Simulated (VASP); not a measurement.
**Rb4O: single point with PBE**

Crystal: Rb4O.

```
Rb O
1.0
    -4.21855    4.21855    4.21855
     4.21855   -4.21855    4.21855
     4.21855    4.21855   -4.21855
Rb O
4 1
Direct
  0.00000 0.65082 0.00000
  0.34918 0.34918 0.34918
  0.00000 0.00000 0.65082
  0.65082 0.00000 0.00000
  0.00000 0.00000 0.00000
```

```
Program                : VASP 6.6.1
Task                   : single point
Functional             : PBE
Potentials or basis    : VASP PAW PBE potentials, release 64 (Rb_sv, O)
Cutoff                 : 520 eV
k mesh                 : 6 × 6 × 6
Occupations            : gaussian, width 0.1 eV
Spin                   : no spin polarisation
Dipole correction      : no
Further INCAR settings : ALGO = Normal; EDIFF = 1e-06; NBANDS = 29
```

```json
{
  "Pressure": "0.3 GPa",
  "Largest force": "0.023 eV/Å",
  "Band gap on the k mesh": "zero (bands 21 and 22 overlap by 0.76 eV)"
}
```

Forces on the atoms (eV/Å):
```
Rb  -0.013  0.013 -0.013
Rb   0.013  0.013  0.013
Rb  -0.013 -0.013  0.013
Rb   0.013 -0.013 -0.013
O    0.000  0.000  0.000
```

Levels at points of the mesh, in eV from the Fermi level:
```tsv
k point	band 18	band 19	band 20	band 21	band 22	band 23	band 24	band 25
(0.00, 0.00, 0.00)	-1.53	-1.38	-1.38	-1.38	1.44	1.44	2.29	2.29
(0.50, 0.00, 0.00)	-1.65	-1.51	-1.40	-0.25	-0.20	1.06	1.73	2.06
(0.50, 0.50, 0.50)	-1.64	-1.64	-1.64	0.56	0.56	0.93	0.93	0.93
```

Run time: 2.2 min on 1 thread of Intel(R) Xeon(R) Platinum 8488C (Sapphire Rapids) (shared host), peak memory 0.44 GiB.
